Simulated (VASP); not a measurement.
Set up this calculation in VASP 6.6.1, as the native input.

```yaml
Task: single point
Functional: r2SCAN
Potentials_or_basis: VASP PAW PBE potentials, release 64 (Eu, O)
Cutoff: 800 eV
k_mesh: 12 × 12 × 12
Occupations: gaussian, width 0.05 eV
Spin: no spin polarisation
Dipole_correction: no
Further_INCAR_settings: ALGO = Normal; EDIFF = 1e-06; NBANDS = 18
```

EuO:

```
Eu O
1.0
     0.00000    2.52383    2.52383
     2.52383    0.00000    2.52383
     2.52383    2.52383    0.00000
Eu O
1 1
Direct
  0.00000 0.00000 0.00000
  0.50000 0.50000 0.50000
```

One way to write it, as run:

POSCAR

```
EuO
1.0
    0.0000000000      2.5238312015      2.5238312015
    2.5238312015      0.0000000000      2.5238312015
    2.5238312015      2.5238312015      0.0000000000
Eu O
1 1
Direct
    0.0000000000      0.0000000000      0.0000000000
    0.5000000000      0.5000000000      0.5000000000
```

INCAR.step1

```
SYSTEM = EuO
PREC     = Accurate       ! precision mode
ENCUT    = 800            ! plane-wave cutoff, eV
ISMEAR   = 0              ! smearing method
SIGMA    = 0.05           ! smearing width, eV
LREAL    = .FALSE.        ! projectors in reciprocal space
LASPH    = .TRUE.         ! aspherical terms in the spheres
NELM     = 200            ! most SCF steps
NBANDS   = 18             ! bands
GGA      = PE             ! functional
ALGO     = Normal         ! electronic algorithm
EDIFF    = 1E-5           ! SCF threshold, eV
LWAVE    = .TRUE.         ! write WAVECAR
LCHARG   = .FALSE.        ! write CHGCAR
GGA_COMPAT= .FALSE.      
LMAXMIX  = 6              ! l up to which the mixer works
```

INCAR.step2

```
SYSTEM = EuO
PREC     = Accurate       ! precision mode
ENCUT    = 800            ! plane-wave cutoff, eV
EDIFF    = 1E-6           ! SCF threshold, eV
ISMEAR   = 0              ! smearing method
SIGMA    = 0.05           ! smearing width, eV
LREAL    = .FALSE.        ! projectors in reciprocal space
LASPH    = .TRUE.         ! aspherical terms in the spheres
NELM     = 200            ! most SCF steps
ALGO     = Normal         ! electronic algorithm
ISIF     = 2              ! what is computed and relaxed
LWAVE    = .FALSE.        ! write WAVECAR
LCHARG   = .FALSE.        ! write CHGCAR
METAGGA  = R2SCAN         ! meta-GGA
LMIXTAU  = .TRUE.       
NBANDS   = 18             ! bands
ISTART   = 1            
GGA_COMPAT= .FALSE.      
LMAXMIX  = 6              ! l up to which the mixer works
```

KPOINTS

```
Automatic mesh
0
G
  12 12 12
  0 0 0
```

Potentials or basis: VASP PAW PBE potentials, release 64 (Eu, O).

Command:

```bash
$ cat potpaw_PBE.64/Eu/POTCAR potpaw_PBE.64/O/POTCAR > POTCAR
$ cp INCAR.step1 INCAR
$ mpirun -np 1 vasp_std > vasp.out
$ cp INCAR.step2 INCAR
$ mpirun -np 1 vasp_std > vasp.out
```

It gave:

| Property | Result |
| --- | --- |
| Pressure | -10.6 GPa |
| Band gap on the k mesh | zero (an odd number of electrons rules out a gap without spin polarisation) |

Caveat: the cell stands under tension; the PAW data sets were made with another functional, which shifts forces and pressure a little; spin-orbit coupling is left out, which moves the levels of the heavy elements; an odd number of electrons without spin polarisation forces a metal; a magnetic or distorted state may lie lower; the run has no spin polarisation; semilocal functionals describe open f shells poorly, which spoils levels, moments and volumes.

Run time: 14 min on 1 thread of AMD EPYC 7R43 64-Core Processor (Zen 3), on a shared host, peak memory 0.25 GiB.
